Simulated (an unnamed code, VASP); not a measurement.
# One calculation of B5As4, two programs

```xyz
9
Lattice="3.3714 0.0000 0.0000 0.0000 3.3714 0.0000 0.0000 0.0000 24.5358" Properties=species:S:1:pos:R:3 pbc="T T T"
B     1.6857    1.6857    7.5000
B     0.0000    0.0000    9.8839
B     1.6857    1.6857   12.2679
B     0.0000    0.0000   14.6518
B     1.6857    1.6857   17.0358
As    1.6857    0.0000    8.6920
As    0.0000    1.6857   11.0759
As    1.6857    0.0000   13.4598
As    0.0000    1.6857   15.8438
```

Alike in both runs: task single point; functional PBEsol; k mesh 8 × 8 × 1; occupations gaussian, width 0.05 eV; no spin polarisation.

|  | VASP | unnamed code |
| --- | --- | --- |
| version | VASP 6.6.1 | unnamed code |
| potentials or method | VASP PAW PBE potentials, release 64 (B, As) | scalar-relativistic, plane waves, PAW |
| plane-wave cutoff (eV) | 520 | 420 |
| valence electrons in the cell | 35 | 75 |

```csv
,VASP,unnamed code,unnamed code less VASP
gap on the k mesh at the Fermi level (eV),none,none,-
rms of the force components (eV/Å),0.510,0.517,+0.0074
```

VASP's potentials were made for PBE, not for PBEsol. A gap of «none» marks a metal or a gap that the smearing closes. With one functional, cell and mesh, what is left measures potentials, basis and numerics. VASP's potentials hold 35 valence electrons a cell and the unnamed code's 75, so a difference there can come from the potentials and not from the codes. The unnamed code's warnings: xc potential rough in thin density.

Time and hardware:

- unnamed code: 93 s of wall time on 1 thread of an Intel Xeon at 2.5 GHz (Skylake/Cascade Lake), started by `dft run input.yaml --threads 1 --pin off --max-ram 2560MiB --backend cpu --events-out ev --progress --plain --runs-dir out`.

Each run was timed once on a shared host, so it is rough. A run may also have computed things that aren't shown. The unnamed code was a development build. These times show the scale of the cost.
